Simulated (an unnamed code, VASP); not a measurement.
## Sb2S3 in VASP and in the unnamed code

POSCAR

```
Sb2S3
1.0
   11.4742503611      0.0000000000      0.0000000000
    0.0000000000      3.8416509770      0.0000000000
    0.0000000000      0.0000000000     11.2061015322
Sb S
8 12
Direct
    0.8524507075      0.7500000000      0.4651344503
    0.1475492925      0.2500000000      0.5348655497
    0.6475492925      0.2500000000      0.9651344503
    0.3524507075      0.7500000000      0.0348655497
    0.9711746733      0.2500000000      0.1734027053
    0.0288253267      0.7500000000      0.8265972947
    0.5288253267      0.7500000000      0.6734027053
    0.4711746733      0.2500000000      0.3265972947
    0.8759922947      0.7500000000      0.0609187025
    0.1240077053      0.2500000000      0.9390812975
    0.6240077053      0.2500000000      0.5609187025
    0.3759922947      0.7500000000      0.4390812975
    0.0495693771      0.7500000000      0.3774422728
    0.9504306229      0.2500000000      0.6225577272
    0.4504306229      0.2500000000      0.8774422728
    0.5495693771      0.7500000000      0.1225577272
    0.2952777587      0.2500000000      0.1909133329
    0.7047222413      0.7500000000      0.8090866671
    0.2047222413      0.7500000000      0.6909133329
    0.7952777587      0.2500000000      0.3090866671
```

File INCAR.step1:

```
SYSTEM = Sb2S3
ALGO = Normal ; EDIFF = 1E-5
ENCUT = 550 ; GGA = PE
GGA_COMPAT = .False. ; ISMEAR = 0
LASPH = .True. ; LCHARG = .False.
LREAL = .False. ; LWAVE = .True.
NBANDS = 72 ; NELM = 120
PREC = Accurate ; SIGMA = 0.01
```

Contents of INCAR.step2:

```
SYSTEM = Sb2S3
ALGO = Normal ; EDIFF = 1E-6
ENCUT = 550 ; GGA_COMPAT = .False.
ISIF = 2 ; ISMEAR = 0
ISTART = 1 ; LASPH = .True.
LCHARG = .False. ; LMIXTAU = .True.
LREAL = .False. ; LWAVE = .False.
METAGGA = R2SCAN ; NBANDS = 72
NELM = 120 ; PREC = Accurate
SIGMA = 0.01
```

Contents of KPOINTS:

```
k-points
0
Gamma
  2 6 2
  0 0 0
```

Input for the unnamed code:

```yaml
crystal:
  lattice:
    - [11.4742503611, 0.0, 0.0]
    - [0.0, 3.841650977, 0.0]
    - [0.0, 0.0, 11.2061015322]
  atoms:
    - { symbol: Sb, position: [0.8524507075, 0.75, 0.4651344503] }
    - { symbol: Sb, position: [0.1475492925, 0.25, 0.5348655497] }
    - { symbol: Sb, position: [0.6475492925, 0.25, 0.9651344503] }
    - { symbol: Sb, position: [0.3524507075, 0.75, 0.0348655497] }
    - { symbol: Sb, position: [0.9711746733, 0.25, 0.1734027053] }
    - { symbol: Sb, position: [0.0288253267, 0.75, 0.8265972947] }
    - { symbol: Sb, position: [0.5288253267, 0.75, 0.6734027053] }
    - { symbol: Sb, position: [0.4711746733, 0.25, 0.3265972947] }
    - { symbol: S, position: [0.8759922947, 0.75, 0.0609187025] }
    - { symbol: S, position: [0.1240077053, 0.25, 0.9390812975] }
    - { symbol: S, position: [0.6240077053, 0.25, 0.5609187025] }
    - { symbol: S, position: [0.3759922947, 0.75, 0.4390812975] }
    - { symbol: S, position: [0.0495693771, 0.75, 0.3774422728] }
    - { symbol: S, position: [0.9504306229, 0.25, 0.6225577272] }
    - { symbol: S, position: [0.4504306229, 0.25, 0.8774422728] }
    - { symbol: S, position: [0.5495693771, 0.75, 0.1225577272] }
    - { symbol: S, position: [0.2952777587, 0.25, 0.1909133329] }
    - { symbol: S, position: [0.7047222413, 0.75, 0.8090866671] }
    - { symbol: S, position: [0.2047222413, 0.75, 0.6909133329] }
    - { symbol: S, position: [0.7952777587, 0.25, 0.3090866671] }
kpoints:
  mp_grid: { grid: [2, 6, 2] }
  band_path:
    path:
      - [0.0, 0.0, 0.0]
      - [0.5, 0.0, 0.0]
      - [0.5, 0.5, 0.0]
      - [0.0, 0.5, 0.0]
      - [0.0, 0.0, 0.5]
      - [0.5, 0.0, 0.5]
      - [0.5, 0.5, 0.5]
      - [0.0, 0.5, 0.5]
      - [0.0, 0.0, 0.4375]
      - [0.0, 0.0, 0.45]
    npoints: 1
hamiltonian:
  xc: r2scan
scf:
  occupations: { method: fixed }
  n_extra_bands: 9
output:
  forces: true
  stress: true
  eigenvalues: true
```

Alike in both runs: task single point; functional r2SCAN; k mesh 2 × 6 × 2; no spin polarisation.

```csv
,VASP,unnamed code
version,VASP 6.6.1,unnamed code
potentials or method,"VASP PAW PBE potentials, release 64 (Sb, S)","plane waves, PAW"
plane-wave cutoff (eV),550,500
occupations,"gaussian, width 0.01 eV",fixed
valence electrons in the cell,112,192
```

```tsv
	VASP	unnamed code	unnamed code less VASP
gap on the k mesh at the Fermi level (eV)	1.47	1.50	+0.026
pressure (GPa)	0.8	0.8	+0.05
traceless stress, the component that is largest in VASP (GPa)	0.09	0.02	-0.070
rms of the force components (eV/Å)	0.012	0.023	+0.0113
```

VASP's potentials were made for PBE, not for r2SCAN. Atom by atom the forces differ by 0.015 eV/Å (rms over components). VASP's potentials hold 112 valence electrons a cell and the unnamed code's 192, so a difference there can come from the potentials and not from the codes.

Spin-orbit coupling is off throughout.

How long it took:

|  | VASP | unnamed code |
| --- | --- | --- |
| wall time | not given | 17 s |
| run on | 1 core | 4 threads |
| processor | virtual AMD Turin | AMD EPYC 7R13 (Zen 3) |
| GPUs | none | 1 NVIDIA H100 GPU |
| launch command | `mpirun -np 1 vasp_std > vasp.out` | not recorded |

Each time is that of a single run on a shared host, so it is rough. A run may also have computed things that aren't shown. The unnamed code was a development build.
